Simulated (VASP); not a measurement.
Wanted: the native input for a VASP 6.6.1 run.

```yaml
Task: single point
Functional: PBE
Potentials_or_basis: VASP PAW PBE potentials, release 64 (Al, N)
Cutoff: 600 eV
k_mesh: 9 × 9 × 6
Occupations: gaussian, width 0.02 eV
Spin: no spin polarisation
Dipole_correction: no
Further_INCAR_settings: ALGO = Normal; EDIFF = 1e-06; NBANDS = 16
```

The structure of AlN lies in POSCAR:

```
AlN
1.0
    3.1297878830      0.0000000000      0.0000000000
   -1.5648939415      2.7104758151      0.0000000000
    0.0000000000      0.0000000000      5.0172016045
Al N
2 2
Direct
    0.3333333333      0.6666666667     -0.0022722723
    0.6666666667      0.3333333333      0.4977277277
    0.3333333333      0.6666666667      0.3792722723
    0.6666666667      0.3333333333      0.8792722723
```

One way to write it, as run:

INCAR

```
PREC = Accurate
ENCUT = 600
EDIFF = 1E-6
ISMEAR = 0
SIGMA = 0.02
LREAL = False
LASPH = True
NELM = 120
ALGO = Normal
ISIF = 2
LWAVE = False
LCHARG = False
GGA = PE
NBANDS = 16
GGA_COMPAT = False
```

KPOINTS

```
regular mesh
0
Gamma
  9 9 6
```

Potentials or basis: VASP PAW PBE potentials, release 64 (Al, N).

Command:

```sh
$ cat potpaw_PBE.64/Al/POTCAR potpaw_PBE.64/N/POTCAR > POTCAR
$ mpirun -np 1 vasp_std > vasp.out
```

Results of the run:

The pressure is -0.3 GPa. The band gap on the k mesh is 4.05 eV.

Wall time 42 s on 1 thread of Intel Xeon 8481C, with other jobs on the host, peak memory 0.19 GiB.
